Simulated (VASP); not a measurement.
Here is a VASP 6.6.1 calculation.

Contents of INCAR:

```
ALGO     = Normal         # electronic algorithm
DIPOL    = 0.5 0.5 0.305
EDIFF    = 1E-6           # SCF threshold, eV
ENCUT    = 520            # plane-wave cutoff, eV
GGA      = PE             # functional
IDIPOL   = 3            
ISIF     = 2              # what is computed and relaxed
ISMEAR   = -1             # smearing method
LASPH    = T              # aspherical terms in the spheres
LCHARG   = F              # write CHGCAR
LDIPOL   = T            
LREAL    = F              # projectors in reciprocal space
LWAVE    = F              # write WAVECAR
NBANDS   = 18             # bands
NELM     = 80             # most SCF steps
PREC     = Accurate       # precision mode
SIGMA    = 0.02           # smearing width, eV
```

Contents of KPOINTS:

```
k-points
0
Gamma
  12 12 1
```

Contents of POSCAR:

```
OsIF
1.0
    3.7703224017      0.0000000000      0.0000000000
   -1.8851612008      3.2651949803      0.0000000000
    0.0000000000      0.0000000000     29.5274035552
Os F I
1 1 1
Direct
    0.0000000000      0.0000000000      0.3078526455
    0.3333333333      0.6666666667      0.3413672346
    0.6666666667      0.3333333333      0.2651849354
```

Potentials or basis: VASP PAW PBE potentials, release 64 (Os, F, I).

Run with:

```console
$ cat potpaw_PBE.64/Os/POTCAR potpaw_PBE.64/F/POTCAR potpaw_PBE.64/I/POTCAR > POTCAR
$ mpirun -np 1 vasp_std > vasp.out
```

Q: Estimate the largest force.

A: 0.236 eV/Å.

Q: Predict the band gap on the k mesh.

A: 1.37 eV, indirect (least direct gap 1.56 eV).

Forces in eV/Å, atoms in the order of the input:
```
Os   0.000  0.000 -0.122
F    0.000  0.000  0.236
I    0.000  0.000 -0.114
```

Caveat: spin-orbit coupling is left out, which moves the levels of the heavy elements.

The PBE single point behind this (3 atoms in its input) took 99 s on one MPI rank of Intel Xeon 6975P-C (Granite Rapids). The host was shared with other jobs, which can slow a run.
